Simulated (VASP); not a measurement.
# Ru2S3 (Pm-3m) in VASP: single point with PBE

Aim: the single point of Ru2S3 with PBE.

Program: VASP 6.6.1. These are calculated values, not measurements. Logs are shortened: lines on timing, memory, paths and dates and some standing lists are left out, and cuts for length are marked.

## 1. The cell of the first run

Symmetry: Pm-3m, No. 221, cubic system. Conventional cell: a = 4.594 Å, b = 4.594 Å, c = 4.594 Å, α = 90.00°, β = 90.00°, γ = 90.00°. Ru (site symmetry m-3m) has 12 S at 3.25 Å and 8 Ru at 3.98 Å within 4.3 Å. Ru (site symmetry m-3m) has 6 S at 2.30 Å within 3.0 Å. Within 3.0 Å of S (site symmetry 4/mmm) lie 2 Ru at 2.30 Å.

The cell was generated, and may not be a known phase.

## 2. Single point, PBE, collinear spin, ferromagnetic start

INCAR

```
PREC = Accurate
ENCUT = 500
EDIFF = 1E-6
ISMEAR = 0
SIGMA = 0.15
LREAL = False
LASPH = True
NELM = 200
ALGO = Normal
ISIF = 2
LWAVE = False
LCHARG = False
ISPIN = 2
MAGMOM = 1 1 0 0 0
LORBIT = 11
LMAXMIX = 4
GGA = PE
NBANDS = 35
GGA_COMPAT = False
```

KPOINTS

```
regular mesh
0
Gamma
  3 3 3
```

POSCAR

```
Ru2S3
1.0
    4.5942535899      0.0000000000      0.0000000000
    0.0000000000      4.5942535899      0.0000000000
    0.0000000000      0.0000000000      4.5942535899
Ru S
2 3
Direct
    0.5000000000      0.5000000000      0.5000000000
    0.0000000000      0.0000000000      0.0000000000
    0.5000000000      0.0000000000      0.0000000000
    0.0000000000      0.5000000000      0.0000000000
    0.0000000000      0.0000000000      0.5000000000
```

Potentials or basis: VASP PAW PBE potentials, release 64 (Ru_pv, S).

Launch:

```
> cat potpaw_PBE.64/Ru_pv/POTCAR potpaw_PBE.64/S/POTCAR > POTCAR
> mpirun -np 1 vasp_std > vasp.out
```

OUTCAR:

```text
PREC = Accurate
   ENCUT = 500
   EDIFF = 1E-6
   ISMEAR = 0
   LREAL = False
   LASPH = True
   NELM = 200
   ISIF = 2
   ISPIN = 2
   LORBIT = 11
   GGA = PE

 ion  position               nearest neighbor table
   1  0.500  0.500  0.500-
   2  0.000  0.000  0.000-   3 2.30   4 2.30   5 2.30   5 2.30   4 2.30   3 2.30
   3  0.500  0.000  0.000-   2 2.30   2 2.30
   4  0.000  0.500  0.000-   2 2.30   2 2.30
   5  0.000  0.000  0.500-   2 2.30   2 2.30

  LATTYP: Found a simple cubic cell.
 ALAT       =     4.5942535899

  Lattice vectors:

 A1 = (   4.5942535899,   0.0000000000,   0.0000000000)
 A2 = (   0.0000000000,   4.5942535899,   0.0000000000)
 A3 = (   0.0000000000,   0.0000000000,   4.5942535899)

Analysis of symmetry for initial positions (statically):
=====================================================================
 Subroutine PRICEL returns:
 Original cell was already a primitive cell.

 Routine SETGRP: Setting up the symmetry group for a
 simple cubic supercell.

 Subroutine GETGRP returns: Found 48 space group operations
 (whereof 48 operations were pure point group operations)
 out of a pool of 48 trial point group operations.

The static configuration has the point symmetry O_h .

Analysis of symmetry for dynamics (positions and initial velocities):
=====================================================================
 Subroutine PRICEL returns:
 Original cell was already a primitive cell.

 Routine SETGRP: Setting up the symmetry group for a
 simple cubic supercell.

 Subroutine GETGRP returns: Found 48 space group operations
 (whereof 48 operations were pure point group operations)
 out of a pool of 48 trial point group operations.

The dynamic configuration has the point symmetry O_h .

Analysis of structural, dynamic, and magnetic symmetry:
=====================================================================
 Subroutine PRICEL returns:
 Original cell was already a primitive cell.

 Routine SETGRP: Setting up the symmetry group for a
 simple cubic supercell.

 Subroutine GETGRP returns: Found 48 space group operations
 (whereof 48 operations were pure point group operations)
 out of a pool of 48 trial point group operations.

The overall configuration has the point symmetry O_h .

 Subroutine INISYM returns: Found 48 space group operations
 (whereof 48 operations are pure point group operations),
 and found     1 'primitive' translations

----------------------------------------------------------------------------------------

                                     Primitive cell

  volume of cell :      96.9717

  direct lattice vectors                    reciprocal lattice vectors
     4.594253590  0.000000000  0.000000000     0.217663213  0.000000000  0.000000000
     0.000000000  4.594253590  0.000000000     0.000000000  0.217663213  0.000000000
     0.000000000  0.000000000  4.594253590     0.000000000  0.000000000  0.217663213

  length of vectors
     4.594253590  4.594253590  4.594253590     0.217663213  0.217663213  0.217663213

  position of ions in fractional coordinates (direct lattice)
     0.500000000  0.500000000  0.500000000
     0.000000000  0.000000000  0.000000000
     0.500000000  0.000000000  0.000000000
     0.000000000  0.500000000  0.000000000
     0.000000000  0.000000000  0.500000000

  ion indices of the primitive-cell ions
   primitive index   ion index
                 1           1
                 2           2
                 3           3
                 4           4
                 5           5

----------------------------------------------------------------------------------------

 KPOINTS: regular mesh

Automatic generation of k-mesh.
 Grid dimensions read from file:
 generate k-points for:    3    3    3

 Generating k-lattice:

  Cartesian coordinates                     Fractional coordinates (reciprocal lattice)
     0.072554404  0.000000000  0.000000000     0.333333333  0.000000000  0.000000000
     0.000000000  0.072554404  0.000000000     0.000000000  0.333333333  0.000000000
     0.000000000  0.000000000  0.072554404     0.000000000  0.000000000  0.333333333

  Length of vectors
     0.072554404  0.072554404  0.072554404

  Shift w.r.t. Gamma in fractional coordinates (k-lattice)
     0.000000000  0.000000000  0.000000000

 Subroutine IBZKPT returns following result:
 ===========================================

 Found      4 irreducible k-points:

 Following reciprocal coordinates:
            Coordinates               Weight
  0.000000  0.000000  0.000000      1.000000
  0.333333  0.000000  0.000000      6.000000
  0.333333  0.333333  0.000000     12.000000
  0.333333  0.333333  0.333333      8.000000
   k-points           NKPTS =      4   k-points in BZ     NKDIM =      4   number of bands    NBANDS=     35
   number of dos      NEDOS =    301   number of ions     NIONS =      5
   total plane-waves  NPLWV =  46656
   dimension x,y,z NGX =    36 NGY =   36 NGZ =   36
   dimension x,y,z NGXF=    72 NGYF=   72 NGZF=   72
   ions per type =               2   3
   NGX,Y,Z   is equivalent  to a cutoff of  13.03, 13.03, 13.03 a.u.
   NGXF,Y,Z  is equivalent  to a cutoff of  26.05, 26.05, 26.05 a.u.
 SYSTEM =  unknown system
   PREC   = accura    normal or accurate (medium, high low for compatibility)
   ISTART =      0    job   : 0-new  1-cont  2-samecut
   ICHARG =      2    charge: 1-file 2-atom 10-const
   ISPIN  =      2    spin polarized calculation?
   LNONCOLLINEAR =      F non collinear calculations
   LSORBIT =      F    spin-orbit coupling
   LASPH  =      T    aspherical Exc in radial PAW
   ENCUT  =  500.0 eV  36.75 Ry    6.06 a.u.   8.38  8.38  8.38*2*pi/ulx,y,z
   NELM   =    200;   NELMIN=  2; NELMDL= -5     # of ELM steps
   EDIFF  = 0.1E-05   stopping-criterion for ELM
   LREAL  =      F    real-space projection
   EDIFFG = 0.1E-04   stopping-criterion for IOM
   NSW    =      0    number of steps for IOM
   IBRION =     -1    ionic relax: 0-MD 1-quasi-New 2-CG
   NFREE  =      0    steps in history (QN), initial steepest desc. (CG)
   ISIF   =      2    stress and relaxation
   ISYM   =      2    0-nonsym 1-usesym 2-fastsym
   POTIM  = 0.5000    time-step for ionic-motion
   TEBEG  =    0.0;   TEEND  =   0.0 temperature during run
   PSTRESS=    0.0 pullay stress
   NELECT =      46.0000    total number of electrons
   NUPDOWN=      -1.0000    fix difference up-down
   EMIN   =  10.00;   EMAX   =-10.00  energy-range for DOS
   EFERMI =   0.00;   METHOD = LEGACY
   ISMEAR =     0;   SIGMA  =   0.15  broadening in eV -4-tet -1-fermi 0-gaus
   EFERMI_NEDOS =   21; number of points for ismear=-14 and -15
   IALGO  =     38    algorithm
   IMIX   =      4    mixing-type and parameters
     AMIX     =   0.40;   BMIX     =  1.00
     AMIX_MAG =   1.60;   BMIX_MAG =  1.00
  volume/ion in A,a.u.               =      19.39       130.88
  Fermi-wavevector in a.u.,A,eV,Ry     =   1.276769  2.412744 22.179404  1.630140
  Thomas-Fermi vector in A             =   2.409407
   LORBIT       =     11    0 simple, 1 ext, 2 COOP (PROOUT), +10 PAW based schemes
   GGA     = PE    functional components
   LHFCALC =     F    Hartree Fock is set to
   AEXX    =    0.0000 exact exchange contribution
   IVDW    =     0    specifies the selected vdW correction
   LEPSILON=     F    determine dielectric tensor
   LRPA    =     F    only Hartree local field effects (RPA)
 spin polarized calculation
 Gauss-broadening in eV      SIGMA  =   0.15
  energy-cutoff  :      500.00
  volume of cell :       96.97
 maximum number of plane-waves:      2517
 NGX is ok and might be reduce to    36

 number of electron      46.0000009 magnetization       1.6975155

 Free energy of the ion-electron system (eV)
  ---------------------------------------------------
  ext. energy  EPLUGINS =         0.00000000
  ---------------------------------------------------
  free energy    TOTEN  =       -25.59664362 eV

  energy without entropy =      -25.50233514  energy(sigma->0) =      -25.54948938

 E-fermi :   6.0945     XC(G=0): -10.6300

 val. band max:        6.0703024379   @ k =   0.0000   0.0000   0.0000
 cond. band min:       6.1390405969   @ k =   0.3333   0.3333   0.3333
 fundamental gap:      0.0687381590
 Fermi energy:         6.0944691795

 spin component 1

 k-point     1 :       0.0000    0.0000    0.0000
  band No.  band energies     occupation
      1     -37.2307      1.00000
      2     -37.2307      1.00000
      3     -37.2307      1.00000
      4     -36.7588      1.00000
      5     -36.7588      1.00000
      6     -36.7588      1.00000
[... 27 lines left out ...]
     34      15.6429      0.00000
     35      15.6429      0.00000

 k-point     2 :       0.3333    0.0000    0.0000
  band No.  band energies     occupation
      1     -37.2311      1.00000
      2     -37.2306      1.00000
      3     -37.2306      1.00000
      4     -36.7617      1.00000
      5     -36.7588      1.00000
      6     -36.7588      1.00000
[... 27 lines left out ...]
     34      14.9246      0.00000
     35      16.0867      0.00000

 k-point     3 :       0.3333    0.3333    0.0000
  band No.  band energies     occupation
      1     -37.2311      1.00000
      2     -37.2311      1.00000
      3     -37.2306      1.00000
      4     -36.7617      1.00000
      5     -36.7616      1.00000
      6     -36.7587      1.00000
[... 27 lines left out ...]
     34      15.5446      0.00000
     35      15.6103      0.00000

 k-point     4 :       0.3333    0.3333    0.3333
  band No.  band energies     occupation
      1     -37.2310      1.00000
      2     -37.2310      1.00000
      3     -37.2310      1.00000
      4     -36.7616      1.00000
      5     -36.7616      1.00000
      6     -36.7616      1.00000
[... 27 lines left out ...]
     34      15.3180      0.00000
     35      15.3180      0.00000
 Fermi energy:         6.0944691795

 spin component 2

 k-point     1 :       0.0000    0.0000    0.0000
  band No.  band energies     occupation
      1     -37.4167      1.00000
      2     -37.4167      1.00000
      3     -37.4167      1.00000
      4     -35.3224      1.00000
      5     -35.3224      1.00000
      6     -35.3224      1.00000
[... 27 lines left out ...]
     34      15.8428      0.00000
     35      15.8428      0.00000

 k-point     2 :       0.3333    0.0000    0.0000
  band No.  band energies     occupation
      1     -37.4193      1.00000
      2     -37.4166      1.00000
      3     -37.4166      1.00000
      4     -35.3229      1.00000
      5     -35.3223      1.00000
      6     -35.3223      1.00000
[... 27 lines left out ...]
     34      14.9775      0.00000
     35      16.0420      0.00000

 k-point     3 :       0.3333    0.3333    0.0000
  band No.  band energies     occupation
      1     -37.4193      1.00000
      2     -37.4193      1.00000
      3     -37.4166      1.00000
      4     -35.3229      1.00000
      5     -35.3228      1.00000
      6     -35.3223      1.00000
[... 27 lines left out ...]
     34      15.4916      0.00000
     35      15.6201      0.00000

 k-point     4 :       0.3333    0.3333    0.3333
  band No.  band energies     occupation
      1     -37.4192      1.00000
      2     -37.4192      1.00000
      3     -37.4192      1.00000
      4     -35.3228      1.00000
      5     -35.3228      1.00000
      6     -35.3228      1.00000
[... 27 lines left out ...]
     34      15.4146      0.00000
     35      15.4146      0.00000

------------------------ aborting loop because EDIFF is reached ----------------------------------------

  FORCE on cell =-STRESS in cart. coord.  units (eV):
  Direction    XX          YY          ZZ          XY          YZ          ZX
  --------------------------------------------------------------------------------------
  -------------------------------------------------------------------------------------
  Total       -0.2175885     -0.2175885     -0.2175885     -0.0000000     -0.0000000      0.0000000
  in kB       -3.5950225     -3.5950225     -3.5950225     -0.0000000     -0.0000000      0.0000000
  external PRESSURE =      -3.5950225 kB  Pullay stress =       0.0000000 kB

 VOLUME and BASIS-vectors are now :
 -----------------------------------------------------------------------------
  energy-cutoff  :      500.00
  volume of cell :       96.97
      direct lattice vectors                 reciprocal lattice vectors
     4.594253590  0.000000000  0.000000000     0.217663213  0.000000000  0.000000000
     0.000000000  4.594253590  0.000000000     0.000000000  0.217663213  0.000000000
     0.000000000  0.000000000  4.594253590     0.000000000  0.000000000  0.217663213

 POSITION                                       TOTAL-FORCE (eV/Angst)
 -----------------------------------------------------------------------------------
      2.29713      2.29713      2.29713         0.000000      0.000000      0.000000
      0.00000      0.00000      0.00000         0.000000      0.000000      0.000000
      2.29713      0.00000      0.00000         0.000000      0.000000      0.000000
      0.00000      2.29713      0.00000         0.000000      0.000000      0.000000
      0.00000      0.00000      2.29713         0.000000      0.000000      0.000000
 -----------------------------------------------------------------------------------
    total drift:                                0.000000      0.000000      0.000000

  FREE ENERGIE OF THE ION-ELECTRON SYSTEM (eV)
  ---------------------------------------------------
  free  energy   TOTEN  =       -25.5966436160 eV

  energy  without entropy=      -25.5023351432  energy(sigma->0) =      -25.54948938

 total charge

# of ion       s       p       d       tot
------------------------------------------
    1        0.137   6.016   5.891  12.043
    2        0.322   6.328   6.046  12.696
    3        1.362   2.292   0.000   3.655
    4        1.362   2.292   0.000   3.655
    5        1.362   2.292   0.000   3.655
--------------------------------------------------
tot          4.545  19.222  11.936  35.703

 magnetization (x)

# of ion       s       p       d       tot
------------------------------------------
    1        0.021   0.007   2.489   2.517
    2       -0.013  -0.006  -0.829  -0.849
    3        0.003  -0.005   0.000  -0.002
    4        0.003  -0.005   0.000  -0.002
    5        0.003  -0.005   0.000  -0.002
--------------------------------------------------
tot          0.017  -0.014   1.659   1.663
```

It took 50 s on 1 thread of Intel Xeon (Emerald Rapids), shared host; peak memory 0.24 GiB.

Results:

- Free energy: -25.5966 eV
- Pressure: -0.4 GPa
- Net moment: 1.70 μB per cell
- Site moments: Ru +2.52, -0.85; S -0.00 μB
- Valence electrons inside the program's atomic spheres: Ru 12.04, 12.70; S 3.65

Caveat: the k points lie up to 0.46 Å⁻¹ apart.
